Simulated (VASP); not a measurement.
# YSb (Fm-3m) in VASP: further runs

YSb is run at these levels: LDA; tasks: single point.

Program: VASP 6.6.1. These are calculated values, not measurements. Logs are shortened: lines on timing, memory, paths and dates and some standing lists are left out, and cuts for length are marked.

## 1. The cell of the first run

It takes space group Fm-3m (No. 225, cubic). Conventional cell: a = 6.064 Å, b = 6.064 Å, c = 6.064 Å, α = 90.00°, β = 90.00°, γ = 90.00°. Y (site symmetry m-3m) has 6 Sb at 3.03 Å within 4.0 Å. Within 4.0 Å of Sb (site symmetry m-3m) lie 6 Y at 3.03 Å.

## 2. Single point, LDA

Contents of INCAR:

```
SYSTEM = YSb
PREC = Accurate
ENCUT = 500
EDIFF = 1E-6
ISMEAR = -1
SIGMA = 0.05
LREAL = .FALSE.
LASPH = .TRUE.
NELM = 120
ALGO = Normal
ISIF = 2
LWAVE = .FALSE.
LCHARG = .FALSE.
GGA = CA
NBANDS = 15
GGA_COMPAT = .FALSE.
```

Contents of KPOINTS:

```
Automatic mesh
0
G
  8 8 8
  0 0 0
```

Contents of POSCAR:

```
YSb
1.0
    0.0000000000      3.0318190065      3.0318190065
    3.0318190065      0.0000000000      3.0318190065
    3.0318190065      3.0318190065      0.0000000000
Y Sb
1 1
Direct
    0.5000000000      0.5000000000      0.5000000000
    0.0000000000      0.0000000000      0.0000000000
```

Potentials or basis: VASP PAW LDA potentials, release 64 (Y_sv, Sb).

On the command line:

```bash
$ cat potpaw_LDA.64/Y_sv/POTCAR potpaw_LDA.64/Sb/POTCAR > POTCAR
$ mpirun -np 1 vasp_std > vasp.out
```

OUTCAR:

```text
SYSTEM = YSb
   PREC = Accurate
   ENCUT = 500
   EDIFF = 1E-6
   ISMEAR = -1
   LREAL = .FALSE.
   LASPH = .TRUE.
   NELM = 120
   ISIF = 2
   GGA = CA

 ion  position               nearest neighbor table
   1  0.500  0.500  0.500-   2 3.03   2 3.03   2 3.03   2 3.03   2 3.03   2 3.03
   2  0.000  0.000  0.000-   1 3.03   1 3.03   1 3.03   1 3.03   1 3.03   1 3.03

  LATTYP: Found a face centered cubic cell.
 ALAT       =     6.0636380130

  Lattice vectors:

 A1 = (   0.0000000000,   3.0318190065,   3.0318190065)
 A2 = (   3.0318190065,   0.0000000000,   3.0318190065)
 A3 = (   3.0318190065,   3.0318190065,   0.0000000000)

Analysis of symmetry for initial positions (statically):
=====================================================================
 Subroutine PRICEL returns:
 Original cell was already a primitive cell.

 Routine SETGRP: Setting up the symmetry group for a
 face centered cubic supercell.

 Subroutine GETGRP returns: Found 48 space group operations
 (whereof 48 operations were pure point group operations)
 out of a pool of 48 trial point group operations.

The static configuration has the point symmetry O_h .

Analysis of symmetry for dynamics (positions and initial velocities):
=====================================================================
 Subroutine PRICEL returns:
 Original cell was already a primitive cell.

 Routine SETGRP: Setting up the symmetry group for a
 face centered cubic supercell.

 Subroutine GETGRP returns: Found 48 space group operations
 (whereof 48 operations were pure point group operations)
 out of a pool of 48 trial point group operations.

The dynamic configuration has the point symmetry O_h .

 Subroutine INISYM returns: Found 48 space group operations
 (whereof 48 operations are pure point group operations),
 and found     1 'primitive' translations

----------------------------------------------------------------------------------------

                                     Primitive cell

  volume of cell :      55.7365

  direct lattice vectors                    reciprocal lattice vectors
     0.000000000  3.031819007  3.031819007    -0.164917496  0.164917496  0.164917496
     3.031819007  0.000000000  3.031819007     0.164917496 -0.164917496  0.164917496
     3.031819007  3.031819007  0.000000000     0.164917496  0.164917496 -0.164917496

  length of vectors
     4.287639558  4.287639558  4.287639558     0.285645483  0.285645483  0.285645483

  position of ions in fractional coordinates (direct lattice)
     0.500000000  0.500000000  0.500000000
     0.000000000  0.000000000  0.000000000

  ion indices of the primitive-cell ions
   primitive index   ion index
                 1           1
                 2           2

----------------------------------------------------------------------------------------

 KPOINTS: Automatic mesh

Automatic generation of k-mesh.
 Grid dimensions read from file:
 generate k-points for:    8    8    8

 Generating k-lattice:

  Cartesian coordinates                     Fractional coordinates (reciprocal lattice)
    -0.020614687  0.020614687  0.020614687     0.125000000  0.000000000  0.000000000
     0.020614687 -0.020614687  0.020614687     0.000000000  0.125000000  0.000000000
     0.020614687  0.020614687 -0.020614687     0.000000000  0.000000000  0.125000000

  Length of vectors
     0.035705685  0.035705685  0.035705685

  Shift w.r.t. Gamma in fractional coordinates (k-lattice)
     0.000000000  0.000000000  0.000000000

 Subroutine IBZKPT returns following result:
 ===========================================

 Found     29 irreducible k-points:

 Following reciprocal coordinates:
            Coordinates               Weight
  0.000000  0.000000  0.000000      1.000000
  0.125000  0.000000  0.000000      8.000000
  0.250000  0.000000  0.000000      8.000000
  0.375000  0.000000  0.000000      8.000000
  0.500000  0.000000  0.000000      4.000000
  0.125000  0.125000  0.000000      6.000000
[... 16 lines left out ...]
  0.500000  0.250000  0.125000     48.000000
 -0.375000  0.250000  0.125000     24.000000
 [... further k-points ...]
   k-points           NKPTS =     29   k-points in BZ     NKDIM =     29   number of bands    NBANDS=     15
   number of dos      NEDOS =    301   number of ions     NIONS =      2
   total plane-waves  NPLWV =  32768
   dimension x,y,z NGX =    32 NGY =   32 NGZ =   32
   dimension x,y,z NGXF=    64 NGYF=   64 NGZF=   64
   ions per type =               1   1
   NGX,Y,Z   is equivalent  to a cutoff of  12.41, 12.41, 12.41 a.u.
   NGXF,Y,Z  is equivalent  to a cutoff of  24.81, 24.81, 24.81 a.u.
 SYSTEM =  YSb
   PREC   = accura    normal or accurate (medium, high low for compatibility)
   ISTART =      0    job   : 0-new  1-cont  2-samecut
   ICHARG =      2    charge: 1-file 2-atom 10-const
   ISPIN  =      1    spin polarized calculation?
   LNONCOLLINEAR =      F non collinear calculations
   LSORBIT =      F    spin-orbit coupling
   LASPH  =      T    aspherical Exc in radial PAW
   ENCUT  =  500.0 eV  36.75 Ry    6.06 a.u.   7.82  7.82  7.82*2*pi/ulx,y,z
   NELM   =    120;   NELMIN=  2; NELMDL= -5     # of ELM steps
   EDIFF  = 0.1E-05   stopping-criterion for ELM
   LREAL  =      F    real-space projection
   EDIFFG = 0.1E-04   stopping-criterion for IOM
   NSW    =      0    number of steps for IOM
   IBRION =     -1    ionic relax: 0-MD 1-quasi-New 2-CG
   NFREE  =      0    steps in history (QN), initial steepest desc. (CG)
   ISIF   =      2    stress and relaxation
   ISYM   =      2    0-nonsym 1-usesym 2-fastsym
   POTIM  = 0.5000    time-step for ionic-motion
   TEBEG  =    0.0;   TEEND  =   0.0 temperature during run
   PSTRESS=    0.0 pullay stress
   NELECT =      16.0000    total number of electrons
   NUPDOWN=      -1.0000    fix difference up-down
   EMIN   =  10.00;   EMAX   =-10.00  energy-range for DOS
   EFERMI =   0.00;   METHOD = LEGACY
   ISMEAR =    -1;   SIGMA  =   0.05  broadening in eV -4-tet -1-fermi 0-gaus
   EFERMI_NEDOS =   21; number of points for ismear=-14 and -15
   IALGO  =     38    algorithm
   IMIX   =      4    mixing-type and parameters
     AMIX     =   0.40;   BMIX     =  1.00
     AMIX_MAG =   1.60;   BMIX_MAG =  1.00
  volume/ion in A,a.u.               =      27.87       188.06
  Fermi-wavevector in a.u.,A,eV,Ry     =   1.079945  2.040800 15.868213  1.166281
  Thomas-Fermi vector in A             =   2.215923
   LORBIT       =      0    0 simple, 1 ext, 2 COOP (PROOUT), +10 PAW based schemes
   GGA     = CA    functional components
   LHFCALC =     F    Hartree Fock is set to
   AEXX    =    0.0000 exact exchange contribution
   IVDW    =     0    specifies the selected vdW correction
   LEPSILON=     F    determine dielectric tensor
   LRPA    =     F    only Hartree local field effects (RPA)
 non-spin polarized calculation
  energy-cutoff  :      500.00
  volume of cell :       55.74
 maximum number of plane-waves:      1428
   NGX = 15   NGY = 15   NGZ = 15

 number of electron      16.0000001 magnetization

 Free energy of the ion-electron system (eV)
  ---------------------------------------------------
  ext. energy  EPLUGINS =         0.00000000
  ---------------------------------------------------
  free energy    TOTEN  =       -14.23091020 eV

  energy without entropy =      -14.22770571  energy(sigma->0) =      -14.22930795

 E-fermi :   5.4673     XC(G=0): -10.1352

 val. band max:        5.3409816197   @ k =   0.1250   0.0000   0.0000
 cond. band min:       5.4679005532   @ k =   0.1250   0.1250   0.0000
 fundamental gap:      0.1269189335
 Fermi energy:         5.4672832283

 k-point     1 :       0.0000    0.0000    0.0000
  band No.  band energies     occupation
      1     -36.9466      2.00000
      2     -17.0553      2.00000
      3     -17.0553      2.00000
      4     -17.0553      2.00000
      5      -4.6178      2.00000
      6       6.3369      0.00000
      7       6.3369      0.00000
      8       6.3369      0.00000
      9       6.5152      0.00000
     10       6.5152      0.00000
     11       6.5152      0.00000
     12       7.2358      0.00000
     13       7.2358      0.00000
     14       9.8570      0.00000
     15      12.0674      0.00000

 k-point     2 :       0.1250    0.0000    0.0000
  band No.  band energies     occupation
      1     -36.9455      2.00000
      2     -17.0760      2.00000
      3     -17.0560      2.00000
      4     -17.0560      2.00000
      5      -4.4373      2.00000
      6       4.8420      1.99999
      7       5.3410      1.85189
      8       5.3410      1.85189
      9       6.7968      0.00000
     10       6.7968      0.00000
     11       7.0866      0.00000
     12       8.4028      0.00000
     13       8.4028      0.00000
     14      10.8472      0.00000
     15      12.5710      0.00000

 k-point     3 :       0.2500    0.0000    0.0000
  band No.  band energies     occupation
      1     -36.9429      2.00000
      2     -17.1253      2.00000
      3     -17.0576      2.00000
      4     -17.0576      2.00000
      5      -3.9433      2.00000
      6       3.0928      2.00000
      7       4.3893      2.00000
      8       4.3893      2.00000
      9       7.3186      0.00000
     10       7.3186      0.00000
     11       7.3567      0.00000
     12      10.0999      0.00000
     13      10.0999      0.00000
     14      11.6891      0.00000
     15      13.5166      0.00000
[... 343 lines left out ...]
 k-point    23 :       0.5000    0.2500    0.1250
  band No.  band energies     occupation
      1     -36.9387      2.00000
      2     -17.1581      2.00000
      3     -17.0952      2.00000
      4     -17.0688      2.00000
      5      -3.2443      2.00000
      6       1.9742      2.00000
      7       3.4963      2.00000
      8       3.8556      2.00000
      9       7.2024      0.00000
     10       8.5063      0.00000
     11       8.6234      0.00000
     12       9.5176      0.00000
     13      10.4700      0.00000
     14      12.1893      0.00000
     15      13.1786      0.00000

 k-point    24 :      -0.3750    0.2500    0.1250
  band No.  band energies     occupation
      1     -36.9378      2.00000
      2     -17.1700      2.00000
      3     -17.0963      2.00000
      4     -17.0730      2.00000
      5      -3.0452      2.00000
      6       1.7128      2.00000
      7       3.2762      2.00000
      8       3.7228      2.00000
      9       7.8628      0.00000
     10       7.9223      0.00000
     11       8.7575      0.00000
     12      10.1923      0.00000
     13      10.3614      0.00000
     14      11.4035      0.00000
     15      14.0240      0.00000

 [... further k-points ...]

------------------------ aborting loop because EDIFF is reached ----------------------------------------

  FORCE on cell =-STRESS in cart. coord.  units (eV):
  Direction    XX          YY          ZZ          XY          YZ          ZX
  --------------------------------------------------------------------------------------
  -------------------------------------------------------------------------------------
  Total        0.0245829      0.0245829      0.0245829      0.0000000     -0.0000000      0.0000000
  in kB        0.7066493      0.7066493      0.7066493      0.0000000     -0.0000000      0.0000000
  external PRESSURE =       0.7066493 kB  Pullay stress =       0.0000000 kB

 VOLUME and BASIS-vectors are now :
 -----------------------------------------------------------------------------
  energy-cutoff  :      500.00
  volume of cell :       55.74
      direct lattice vectors                 reciprocal lattice vectors
     0.000000000  3.031819007  3.031819007    -0.164917496  0.164917496  0.164917496
     3.031819007  0.000000000  3.031819007     0.164917496 -0.164917496  0.164917496
     3.031819007  3.031819007  0.000000000     0.164917496  0.164917496 -0.164917496

 POSITION                                       TOTAL-FORCE (eV/Angst)
 -----------------------------------------------------------------------------------
      3.03182      3.03182      3.03182        -0.000000     -0.000000     -0.000000
      0.00000      0.00000      0.00000         0.000000      0.000000      0.000000
 -----------------------------------------------------------------------------------
    total drift:                               -0.000000     -0.000000      0.000000

  FREE ENERGIE OF THE ION-ELECTRON SYSTEM (eV)
  ---------------------------------------------------
  free  energy   TOTEN  =       -14.2309102003 eV

  energy  without entropy=      -14.2277057087  energy(sigma->0) =      -14.22930795
```

Wall time 18 s (1 thread of AMD EPYC 7R13 (Zen 3), shared host); peak memory 0.15 GiB.

What came out:

```
Free energy            : -14.2309 eV
Pressure               : 0.1 GPa
Band gap on the k mesh : zero (bands 8 and 9 overlap by 1.45 eV)
```

Caveat: spin-orbit coupling is left out, which moves the levels of the heavy elements.

(Continued in part 2 of 2.)

The gap in the log of VASP goes by the Fermi energy; the results here count the filled bands.